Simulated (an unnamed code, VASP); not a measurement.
**ScPtC2N2 in VASP and in the unnamed code**

```
Sc Pt C N
1.0
     2.78006   -1.60794   -0.01225
     2.78006    1.60794   -0.01225
    -1.81371    0.00000    9.10322
Sc Pt C N
1 1 2 2
Direct
  0.00000 0.00000 0.00000
  0.50000 0.50000 0.50000
  0.61305 0.61305 0.83959
  0.38695 0.38695 0.16041
  0.56908 0.56908 0.70805
  0.43092 0.43092 0.29195
```

Alike in both runs: functional PBE; k mesh 14 × 14 × 4; occupations gaussian, width 0.1 eV; no spin polarisation.

The unnamed code relaxed the structure, and its values are those at the end. VASP's run is a single point on that final structure, the one shown.

```csv
,VASP,unnamed code
version,VASP 6.6.1,unnamed code
potentials or method,"VASP PAW PBE potentials, release 64 (Sc_sv, Pt, C, N)","scalar-relativistic, plane waves, PAW"
plane-wave cutoff (eV),520,420
valence electrons in the cell,39,47
```

```tsv
	VASP	unnamed code	unnamed code less VASP
gap on the k mesh at the Fermi level (eV)	none	none	-
pressure (GPa)	0.4	0.0	-0.43
rms of the force components (eV/Å)	0.106	0.001	-0.1044
```

A gap of «none» marks a metal or a gap that the smearing closes. VASP's potentials hold 39 valence electrons a cell and the unnamed code's 47, so a difference there can come from the potentials and not from the codes.

Neither program's run includes spin-orbit coupling. Noted on VASP's run: the standard files for N, O and F lose accuracy on very short bonds.

Cost of the runs:

- unnamed code: 206 s of wall time on 1 thread of an Arm Neoverse V1, started by `dft run input.yaml --threads 1 --pin off --max-ram 2560MiB --backend cpu --events-out ev --progress --plain --runs-dir out`.

Each run was timed once on a shared host, so it is rough. The unnamed code's time covers its whole relaxation, of 7 steps. The unnamed code was a development build.
